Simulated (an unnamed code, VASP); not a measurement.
One calculation of Li2O, two programs

```
Li O
1.0
     6.39875    0.00000    0.00000
     0.00000    9.04920    0.00000
     0.00000    0.00000   23.58026
Li O
32 16
Direct
  0.50000 0.37500 0.33927
  0.50000 0.87500 0.33927
  0.00000 0.37500 0.33927
  0.00000 0.87500 0.33927
  0.50000 0.62500 0.33927
  0.50000 0.12500 0.33927
  0.00000 0.62500 0.33927
  0.00000 0.12500 0.33927
  0.75000 0.62500 0.40711
  0.75000 0.12500 0.40711
  0.25000 0.62500 0.40711
  0.25000 0.12500 0.40711
  0.75000 0.87500 0.40711
  0.75000 0.37500 0.40711
  0.25000 0.87500 0.40711
  0.25000 0.37500 0.40711
  0.00159 0.87424 0.47562
  0.99833 0.37410 0.47561
  0.49778 0.87400 0.47603
  0.50198 0.37408 0.47604
  0.99808 0.12573 0.47560
  0.00141 0.62562 0.47552
  0.50219 0.12595 0.47597
  0.49791 0.62596 0.47605
  0.24769 0.11285 0.54195
  0.24673 0.61787 0.54479
  0.75284 0.11778 0.54516
  0.75186 0.61285 0.54223
  0.24769 0.38679 0.54211
  0.24755 0.88182 0.54509
  0.75198 0.38198 0.54516
  0.75203 0.88694 0.54215
  0.25000 0.25000 0.33927
  0.25000 0.75000 0.33927
  0.75000 0.25000 0.33927
  0.75000 0.75000 0.33927
  0.50000 0.50000 0.40711
  0.50000 0.00000 0.40711
  0.00000 0.50000 0.40711
  0.00000 0.00000 0.40711
  0.74958 0.74995 0.47803
  0.75027 0.25012 0.47761
  0.24939 0.74994 0.47748
  0.25037 0.24996 0.47797
  0.99995 0.99990 0.54085
  0.99962 0.49965 0.54088
  0.50000 0.99975 0.54183
  0.49951 0.50005 0.54187
```

Alike in both runs: task single point; functional PBE; dispersion D3(BJ); k mesh 3 × 2 × 1; occupations gaussian, width 0.05 eV; no spin polarisation.

|  | VASP | unnamed code |
| --- | --- | --- |
| version | VASP 6.6.1 | unnamed code |
| potentials or method | VASP PAW PBE potentials, release 64 (Li_sv, O) | scalar-relativistic, plane waves, PAW |
| plane-wave cutoff (eV) | 650 | 420 |
| valence electrons in the cell | 192 | 192 |

```csv
,VASP,unnamed code,unnamed code less VASP
gap on the k mesh at the Fermi level (eV),3.34,3.32,-0.017
least direct gap on the mesh (eV),3.34,3.32,-0.017
rms of the force components (eV/Å),0.287,0.291,+0.0043
```

How long it took:

- unnamed code: 43 s of wall time on 4 threads of an Arm Neoverse V1, started by `dft run input.yaml --threads 4 --pin off --max-ram 10240MiB --backend cpu --events-out ev --progress --plain --runs-dir out`.

Each time is that of a single run on a host shared with other jobs, which can slow it. A time includes anything else that the run computed. The unnamed code was a development build. These times show the scale of the cost.
